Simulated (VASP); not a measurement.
Set up this calculation in VASP 6.6.1, as the native input.

```yaml
Task: single point
Functional: LDA
Potentials_or_basis: VASP PAW LDA potentials, release 64 (S, Mo_sv)
Cutoff: 400 eV
k_mesh: 12 × 12 × 1
Occupations: gaussian, width 0.04 eV
Spin: no spin polarisation
Dipole_correction: yes
Further_INCAR_settings: ALGO = Normal; EDIFF = 1e-06; NBANDS = 20; NELMDL = -8
```

The structure of MoS2 lies in POSCAR:

```
MoS2
1.0
    3.1200735913      0.0000000000      0.0000000000
   -1.5600367957      2.7020629918      0.0000000000
    0.0000000000      0.0000000000     24.8740814697
S Mo
2 1
Direct
    0.3333333333      0.6666666667      0.5898090763
    0.3333333333      0.6666666667      0.7162474987
    1.0000000000      0.0000000000      0.6540211337
```

The input as run:

INCAR

```
SYSTEM = MoS2
ALGO = Normal ; DIPOL = 0.5 0.5 0.653
EDIFF = 1E-6 ; ENCUT = 400
GGA = CA ; GGA_COMPAT = .False.
IDIPOL = 3 ; ISIF = 2
ISMEAR = 0 ; LASPH = .True.
LCHARG = .False. ; LDIPOL = .True.
LREAL = .False. ; LWAVE = .False.
NBANDS = 20 ; NELM = 120
NELMDL = -8 ; PREC = Accurate
SIGMA = 0.04
```

KPOINTS

```
k-points
0
Gamma
  12 12 1
  0 0 0
```

Potentials or basis: VASP PAW LDA potentials, release 64 (S, Mo_sv).

Run with:

```console
$ cat potpaw_LDA.64/S/POTCAR potpaw_LDA.64/Mo_sv/POTCAR > POTCAR
$ mpirun -np 1 vasp_std > vasp.out
```

Results of the run:

```
Largest force          : 0.760 eV/Å
Band gap on the k mesh : 1.87 eV (least direct gap 1.90 eV)
```

Wall time 68 s on 1 thread of Intel Xeon 8481C (shared host), peak memory 0.22 GiB.
